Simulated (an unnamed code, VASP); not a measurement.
This is a calculation of CsBr for VASP 6.6.1.

The input INCAR:

```
ALGO = Normal ; EDIFF = 1E-6
ENCUT = 500 ; GGA = PS
GGA_COMPAT = False ; ISIF = 2
ISMEAR = -1 ; LASPH = True
LCHARG = True ; LELF = True
LREAL = False ; LVHAR = True
LWAVE = False ; NBANDS = 15
NELM = 120 ; PREC = Accurate
SIGMA = 0.05
```

KPOINTS

```
k-points
0
Gamma
  6 6 6
```

POSCAR

```
CsBr
1.0
    4.2671606992      0.0000000000      0.0000000000
    0.0000000000      4.2671606992      0.0000000000
    0.0000000000      0.0000000000      4.2671606992
Cs Br
1 1
Direct
    0.0000000000      0.0000000000      0.0000000000
    0.5000000000      0.5000000000      0.5000000000
```

Potentials or basis: VASP PAW PBE potentials, release 64 (Cs_sv, Br).

The run is started by

```sh
$ cat potpaw_PBE.64/Cs_sv/POTCAR potpaw_PBE.64/Br/POTCAR > POTCAR
$ mpirun -np 1 vasp_std > vasp.out
```

Question: Translate it to the unnamed code. Potentials there: all-electron LAPW, scalar-relativistic.

Answer: As run (the cutoff follows the program's own potentials):

Contents of input.yaml:

```yaml
crystal:
  lattice:
    - [4.2671606992, 0.0, 0.0]
    - [0.0, 4.2671606992, 0.0]
    - [0.0, 0.0, 4.2671606992]
  atoms:
    - { symbol: Cs, position: [0.0, 0.0, 0.0] }
    - { symbol: Br, position: [0.5, 0.5, 0.5] }
kpoints:
  mp_grid: { grid: [6, 6, 6] }
scf:
  occupations: { method: fermi_dirac, width: 0.05 }
hamiltonian:
  xc: pbesol
  pseudopotentials: { kind: all_electron, lapw: { basis_error: 0.0005 } }
output:
  forces: true
  stress: true
  eigenvalues: true
```

Potentials or basis: all-electron LAPW, scalar-relativistic.

The run is started by

```console
$ dft run input.yaml --threads 1 --pin off --max-ram 3072MiB --backend cpu --events-out ev --progress --plain --runs-dir out
```

Both were run:

|  | VASP | unnamed code | unnamed code less VASP |
| --- | --- | --- | --- |
| gap on the k mesh at the Fermi level (eV) | 4.37 | 4.38 | +0.010 |
| least direct gap on the mesh (eV) | 4.37 | 4.38 | +0.010 |
| pressure (GPa) | -0.2 | -0.3 | -0.05 |

VASP's potentials were made for PBE, not for PBEsol. The unnamed code ran all-electron here, and VASP with PAW potentials.

Spin-orbit coupling is off throughout.

How long it took:

- unnamed code: 8.3 s of wall time on 1 thread of an Arm Neoverse N1, started by `dft run input.yaml --threads 1 --pin off --max-ram 3072MiB --backend cpu --events-out ev --progress --plain --runs-dir out`.

Each time is that of a single run on a host shared with other jobs, which can slow it. A time includes anything else that the run computed. The unnamed code was a development build. These times show the scale of the cost.
